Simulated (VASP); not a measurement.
The system is C.

```
C
1.0
     2.48215    0.00000    0.00000
    -1.24107    2.14960    0.00000
     0.00000    0.00000    8.10670
C
8
Direct
  0.00000 0.00000 0.00000
  0.33333 0.66667 0.25000
  0.00000 0.00000 0.50000
  0.66667 0.33333 0.75000
  0.00000 0.00000 0.18750
  0.33333 0.66667 0.43750
  0.00000 0.00000 0.68750
  0.66667 0.33333 0.93750
```

```yaml
Program: VASP 6.6.1
Task: relaxation of cell and atoms
Functional: PBE
Potentials_or_basis: VASP PAW PBE potentials, release 64 (C)
Cutoff: 600 eV
k_mesh: 12 × 12 × 4
Occupations: fermi-dirac, width 0.02 eV
Spin: no spin polarisation
```

At the start: pressure 25.5 GPa; volume 5.41 Å³/atom.

**Question.** How do energy, volume and symmetry change on relaxing?

**Answer.** Over 9 steps the energy falls by 25.0 meV/atom and the volume is 5.70 Å³/atom (+5.5 %); space group P6_3/mmc (No. 194, to 0.1 Å) before and after.

Step by step:
```csv
step,energy change (eV),largest force (eV/Å),pressure (GPa),volume (Å³)
1,0.0000,0.3600,25.48,43.25
2,0.1132,0.5332,-25.81,48.86
3,-0.1990,0.0936,-0.12,45.63
4,-0.1991,0.0872,0.34,45.58
5,-0.1990,0.0962,-0.43,45.66
6,-0.1997,0.0061,-0.03,45.62
7,-0.1997,0.0060,-0.04,45.62
8,-0.1997,0.0103,0.00,45.61
9,-0.1997,0.0021,-0.01,45.62
```

Final structure:
```xyz
8
Lattice="2.5184 0.0000 0.0000 -1.2592 2.1810 0.0000 0.0000 0.0000 8.3055" Properties=species:S:1:pos:R:3 pbc="T T T"
C     0.0000    0.0000    0.0064
C     0.0000    1.4540    2.0705
C     0.0000    0.0000    4.1592
C     1.2592    0.7270    6.2232
C     0.0000    0.0000    1.5509
C     0.0000    1.4540    3.6395
C    -1.2592    2.1810    5.7036
C     1.2592    0.7270    7.7923
```

The PBE cell relaxation behind this (8 atoms in its input) took 3.2 min (wall time) on one MPI rank of Intel Xeon Platinum 8259CL (Skylake/Cascade Lake). The command was `mpirun -np 1 vasp_std > vasp.out`. The host was shared with other jobs.
